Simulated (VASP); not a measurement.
Input of a VASP 6.6.1 run:

The input INCAR:

```
SYSTEM = Mg
  ALGO = Normal
  EDIFF = 1E-6
  ENCUT = 520
  GGA = PS
  ISIF = 2
  ISMEAR = 0
  LASPH = .True.
  LCHARG = .False.
  LREAL = .False.
  LWAVE = .False.
  NBANDS = 7
  NELM = 60
  PREC = Accurate
  SIGMA = 0.15
```

File KPOINTS:

```
k-points
0
Gamma
  20 20 20
  0 0 0
```

Contents of POSCAR:

```
Mg
1.0
    0.0000000000      1.9995054480      2.8273007035
    1.9995054480      0.0000000000      2.8273007035
    1.9995054480      1.9995054480      0.0000000000
Mg
1
Direct
    0.0000000000      0.0000000000      0.0000000000
```

Potentials or basis: VASP PAW PBE potentials, release 64 (Mg).

Launch:

```console
$ cat potpaw_PBE.64/Mg/POTCAR > POTCAR
$ mpirun -np 1 vasp_std > vasp.out
```

Task: Predict the band gap on the k mesh.

Result: Zero (bands 1 and 2 overlap by 4.82 eV).

Task: What does it give for the pressure?

Result: 2.1 GPa.

Stress tensor (GPa, compression positive):
```
 6.52  0.00  0.00
 0.00  6.52  0.00
 0.00  0.00 -6.64
```

Caveat: the stress differs along the axes, from -7 to 7 GPa; the PAW data sets were made with another functional, which shifts forces and pressure a little.

Cost: the PBEsol single point behind this took 64 s of wall time on one MPI rank of AMD EPYC 7R13 (Zen 3). The host was shared, so the time is rough.
